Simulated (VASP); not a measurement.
# Si (Fd-3m) in VASP: a series of runs

Runs on Si. Level: PBE+D3(BJ). Tasks: single point, relaxation of cell and atoms.

Everything below comes from runs of VASP 6.6.1. Logs are shortened: lines on timing, memory, paths and dates and some standing lists are left out, and cuts for length are marked.

## Step 1: The cell of the first run

Symmetry: Fd-3m, No. 227, cubic system. Conventional cell: a = 5.427 Å, b = 5.427 Å, c = 5.427 Å, α = 90.00°, β = 90.00°, γ = 90.00°. Within 3.1 Å of Si (site symmetry -43m) lie 4 Si at 2.35 Å.

## Step 2: Single point, PBE+D3(BJ)

INCAR

```
SYSTEM = Si
ALGO     = Normal         ! electronic algorithm
EDIFF    = 1E-6           ! SCF threshold, eV
ENCUT    = 500            ! plane-wave cutoff, eV
GGA      = PE             ! functional
GGA_COMPAT= .FALSE.      
ISIF     = 2              ! what is computed and relaxed
ISMEAR   = 0              ! smearing method
IVDW     = 12             ! dispersion correction
LASPH    = .TRUE.         ! aspherical terms in the spheres
LCHARG   = .FALSE.        ! write CHGCAR
LREAL    = .FALSE.        ! projectors in reciprocal space
LWAVE    = .FALSE.        ! write WAVECAR
NBANDS   = 11             ! bands
NELM     = 120            ! most SCF steps
PREC     = Accurate       ! precision mode
SIGMA    = 0.1            ! smearing width, eV
```

KPOINTS

```
k-points
0
G
  6 6 6
  0 0 0
```

POSCAR

```
Si
1.0
    0.0000000000      2.7135600000      2.7135600000
    2.7135600000      0.0000000000      2.7135600000
    2.7135600000      2.7135600000      0.0000000000
Si
2
Direct
    0.7500000000      0.7500000000      0.7500000000
    0.5000000000      0.5000000000      0.5000000000
```

Potentials or basis: VASP PAW PBE potentials, release 64 (Si).

Started as:

```console
> cat potpaw_PBE.64/Si/POTCAR > POTCAR
> mpirun -np 1 vasp_std > vasp.out
```

OUTCAR:

```text
SYSTEM = Si
   EDIFF = 1E-6
   ENCUT = 500
   GGA = PE
   ISIF = 2
   ISMEAR = 0
   IVDW = 12
   LASPH = .TRUE.
   LREAL = .FALSE.
   NELM = 120
   PREC = Accurate
 IVDW          = 12

 ion  position               nearest neighbor table
   1  0.750  0.750  0.750-   2 2.35   2 2.35   2 2.35   2 2.35
   2  0.500  0.500  0.500-   1 2.35   1 2.35   1 2.35   1 2.35

  LATTYP: Found a face centered cubic cell.
 ALAT       =     5.4271200000

  Lattice vectors:

 A1 = (   0.0000000000,   2.7135600000,   2.7135600000)
 A2 = (   2.7135600000,   0.0000000000,   2.7135600000)
 A3 = (   2.7135600000,   2.7135600000,   0.0000000000)

Analysis of symmetry for initial positions (statically):
=====================================================================
 Subroutine PRICEL returns:
 Original cell was already a primitive cell.

 Routine SETGRP: Setting up the symmetry group for a
 face centered cubic supercell.

 Subroutine GETGRP returns: Found 48 space group operations
 (whereof 24 operations were pure point group operations)
 out of a pool of 48 trial point group operations.

The static configuration has the point symmetry T_d .
 The point group associated with its full space group is O_h .

Analysis of symmetry for dynamics (positions and initial velocities):
=====================================================================
 Subroutine PRICEL returns:
 Original cell was already a primitive cell.

 Routine SETGRP: Setting up the symmetry group for a
 face centered cubic supercell.

 Subroutine GETGRP returns: Found 48 space group operations
 (whereof 24 operations were pure point group operations)
 out of a pool of 48 trial point group operations.

The dynamic configuration has the point symmetry T_d .
 The point group associated with its full space group is O_h .

 Subroutine INISYM returns: Found 48 space group operations
 (whereof 24 operations are pure point group operations),
 and found     1 'primitive' translations

----------------------------------------------------------------------------------------

                                     Primitive cell

  volume of cell :      39.9621

  direct lattice vectors                    reciprocal lattice vectors
     0.000000000  2.713560000  2.713560000    -0.184259792  0.184259792  0.184259792
     2.713560000  0.000000000  2.713560000     0.184259792 -0.184259792  0.184259792
     2.713560000  2.713560000  0.000000000     0.184259792  0.184259792 -0.184259792

  length of vectors
     3.837553354  3.837553354  3.837553354     0.319147321  0.319147321  0.319147321

  position of ions in fractional coordinates (direct lattice)
     0.750000000  0.750000000  0.750000000
     0.500000000  0.500000000  0.500000000

  ion indices of the primitive-cell ions
   primitive index   ion index
                 1           1
                 2           2

----------------------------------------------------------------------------------------

 KPOINTS: k-points

Automatic generation of k-mesh.
 Grid dimensions read from file:
 generate k-points for:    6    6    6

 Generating k-lattice:

  Cartesian coordinates                     Fractional coordinates (reciprocal lattice)
    -0.030709965  0.030709965  0.030709965     0.166666667  0.000000000  0.000000000
     0.030709965 -0.030709965  0.030709965     0.000000000  0.166666667  0.000000000
     0.030709965  0.030709965 -0.030709965     0.000000000  0.000000000  0.166666667

  Length of vectors
     0.053191220  0.053191220  0.053191220

  Shift w.r.t. Gamma in fractional coordinates (k-lattice)
     0.000000000  0.000000000  0.000000000

 Subroutine IBZKPT returns following result:
 ===========================================

 Found     16 irreducible k-points:

 Following reciprocal coordinates:
            Coordinates               Weight
  0.000000  0.000000  0.000000      1.000000
  0.166667  0.000000  0.000000      8.000000
  0.333333  0.000000  0.000000      8.000000
  0.500000  0.000000  0.000000      4.000000
  0.166667  0.166667  0.000000      6.000000
  0.333333  0.166667  0.000000     24.000000
[... 8 lines left out ...]
 -0.333333  0.333333  0.166667     24.000000
 -0.333333  0.500000  0.166667     12.000000
   k-points           NKPTS =     16   k-points in BZ     NKDIM =     16   number of bands    NBANDS=     11
   number of dos      NEDOS =    301   number of ions     NIONS =      2
   total plane-waves  NPLWV =  21952
   dimension x,y,z NGX =    28 NGY =   28 NGZ =   28
   dimension x,y,z NGXF=    56 NGYF=   56 NGZF=   56
   ions per type =               2
   NGX,Y,Z   is equivalent  to a cutoff of  12.13, 12.13, 12.13 a.u.
   NGXF,Y,Z  is equivalent  to a cutoff of  24.26, 24.26, 24.26 a.u.
 SYSTEM =  Si
   PREC   = accura    normal or accurate (medium, high low for compatibility)
   ISTART =      0    job   : 0-new  1-cont  2-samecut
   ICHARG =      2    charge: 1-file 2-atom 10-const
   ISPIN  =      1    spin polarized calculation?
   LNONCOLLINEAR =      F non collinear calculations
   LSORBIT =      F    spin-orbit coupling
   LASPH  =      T    aspherical Exc in radial PAW
   ENCUT  =  500.0 eV  36.75 Ry    6.06 a.u.   7.00  7.00  7.00*2*pi/ulx,y,z
   NELM   =    120;   NELMIN=  2; NELMDL= -5     # of ELM steps
   EDIFF  = 0.1E-05   stopping-criterion for ELM
   LREAL  =      F    real-space projection
   EDIFFG = 0.1E-04   stopping-criterion for IOM
   NSW    =      0    number of steps for IOM
   IBRION =     -1    ionic relax: 0-MD 1-quasi-New 2-CG
   NFREE  =      0    steps in history (QN), initial steepest desc. (CG)
   ISIF   =      2    stress and relaxation
   ISYM   =      2    0-nonsym 1-usesym 2-fastsym
   POTIM  = 0.5000    time-step for ionic-motion
   TEBEG  =    0.0;   TEEND  =   0.0 temperature during run
   PSTRESS=    0.0 pullay stress
   NELECT =       8.0000    total number of electrons
   NUPDOWN=      -1.0000    fix difference up-down
   EMIN   =  10.00;   EMAX   =-10.00  energy-range for DOS
   EFERMI =   0.00;   METHOD = LEGACY
   ISMEAR =     0;   SIGMA  =   0.10  broadening in eV -4-tet -1-fermi 0-gaus
   EFERMI_NEDOS =   21; number of points for ismear=-14 and -15
   IALGO  =     38    algorithm
   IMIX   =      4    mixing-type and parameters
     AMIX     =   0.40;   BMIX     =  1.00
     AMIX_MAG =   1.60;   BMIX_MAG =  1.00
  volume/ion in A,a.u.               =      19.98       134.84
  Fermi-wavevector in a.u.,A,eV,Ry     =   0.957684  1.809760 12.478691  0.917158
  Thomas-Fermi vector in A             =   2.086724
   LORBIT       =      0    0 simple, 1 ext, 2 COOP (PROOUT), +10 PAW based schemes
   GGA     = PE    functional components
   LHFCALC =     F    Hartree Fock is set to
   AEXX    =    0.0000 exact exchange contribution
   IVDW    =    12    specifies the selected vdW correction
   LEPSILON=     F    determine dielectric tensor
   LRPA    =     F    only Hartree local field effects (RPA)
 non-spin polarized calculation
 Gauss-broadening in eV      SIGMA  =   0.10
  energy-cutoff  :      500.00
  volume of cell :       39.96
 maximum number of plane-waves:      1032
   NGX = 13   NGY = 13   NGZ = 13

 number of electron       8.0000001 magnetization

 Free energy of the ion-electron system (eV)
  ---------------------------------------------------
  ext. energy  EPLUGINS =         0.00000000
  ---------------------------------------------------
  free energy    TOTEN  =       -10.81985377 eV

  energy without entropy =      -10.81985376  energy(sigma->0) =      -10.81985376

 E-fermi :   6.1994     XC(G=0):  -9.4123

 val. band max:        5.8538654664   @ k =   0.0000   0.0000   0.0000
 cond. band min:       6.5573460319   @ k =   0.5000   0.5000   0.0000
 fundamental gap:      0.7034805655
 Fermi energy:         6.1993733817

 k-point     1 :       0.0000    0.0000    0.0000
  band No.  band energies     occupation
      1      -6.1187      2.00000
      2       5.8539      2.00000
      3       5.8539      2.00000
      4       5.8539      2.00000
      5       8.4171      0.00000
      6       8.4171      0.00000
      7       8.4171      0.00000
      8       9.2511      0.00000
      9      13.5709      0.00000
     10      13.5709      0.00000
     11      13.8206      0.00000

 k-point     2 :       0.1667    0.0000    0.0000
  band No.  band energies     occupation
      1      -5.7569      2.00000
      2       3.4730      2.00000
      3       5.4030      2.00000
      4       5.4030      2.00000
      5       8.2127      0.00000
      6       9.0655      0.00000
      7       9.0655      0.00000
      8      11.3301      0.00000
      9      12.9351      0.00000
     10      12.9351      0.00000
     11      14.9507      0.00000

 k-point     3 :       0.3333    0.0000    0.0000
  band No.  band energies     occupation
      1      -4.7392      2.00000
      2       0.5158      2.00000
      3       4.8528      2.00000
      4       4.8528      2.00000
      5       7.6254      0.00000
      6       9.3588      0.00000
      7       9.3588      0.00000
      8      13.7310      0.00000
      9      13.8385      0.00000
     10      13.8385      0.00000
     11      14.9908      0.00000
[... 155 lines left out ...]
 k-point    15 :      -0.3333    0.3333    0.1667
  band No.  band energies     occupation
      1      -2.8374      2.00000
      2      -0.9925      2.00000
      3       1.8379      2.00000
      4       3.0875      2.00000
      5       9.2054      0.00000
      6       9.4152      0.00000
      7      11.9563      0.00000
      8      12.3818      0.00000
      9      13.4181      0.00000
     10      16.9654      0.00000
     11      17.8296      0.00000

 k-point    16 :      -0.3333    0.5000    0.1667
  band No.  band energies     occupation
      1      -1.8460      2.00000
      2      -1.8460      2.00000
      3       2.2025      2.00000
      4       2.2025      2.00000
      5       8.6005      0.00000
      6       8.6005      0.00000
      7      12.6244      0.00000
      8      12.6244      0.00000
      9      16.4405      0.00000
     10      16.4405      0.00000
     11      18.8276      0.00000

------------------------ aborting loop because EDIFF is reached ----------------------------------------

 Edisp (eV)   -0.62955

 E8    (eV) :    -0.2610

  FORCE on cell =-STRESS in cart. coord.  units (eV):
  Direction    XX          YY          ZZ          XY          YZ          ZX
  --------------------------------------------------------------------------------------
  -------------------------------------------------------------------------------------
  Total      -0.07139    -0.07139    -0.07139     0.00000    -0.00000     0.00000
  in kB      -2.86215    -2.86215    -2.86215     0.00000    -0.00000     0.00000
  external pressure =       -2.86 kB  Pullay stress =        0.00 kB

 VOLUME and BASIS-vectors are now :
 -----------------------------------------------------------------------------
  energy-cutoff  :      500.00
  volume of cell :       39.96
      direct lattice vectors                 reciprocal lattice vectors
     0.000000000  2.713560000  2.713560000    -0.184259792  0.184259792  0.184259792
     2.713560000  0.000000000  2.713560000     0.184259792 -0.184259792  0.184259792
     2.713560000  2.713560000  0.000000000     0.184259792  0.184259792 -0.184259792

 POSITION                                       TOTAL-FORCE (eV/Angst)
 -----------------------------------------------------------------------------------
      4.07034      4.07034      4.07034         0.000000      0.000000      0.000000
      2.71356      2.71356      2.71356        -0.000000     -0.000000     -0.000000
 -----------------------------------------------------------------------------------
    total drift:                                0.000000      0.000000     -0.000000

  FREE ENERGIE OF THE ION-ELECTRON SYSTEM (eV)
  ---------------------------------------------------
  free  energy   TOTEN  =       -11.4494017067 eV

  energy  without entropy=      -11.4494016963  energy(sigma->0) =      -11.44940170
```

It used 7.2 s of CPU time on 1 thread of Intel Xeon 8481C (shared host).

Results:

```
Free energy                : -11.4494 eV
Pressure                   : -0.3 GPa
Band gap on the k mesh     : 0.70 eV (least direct gap 2.56 eV)
Dispersion energy per atom : -0.315 eV
```

[end of part 1 of 2]
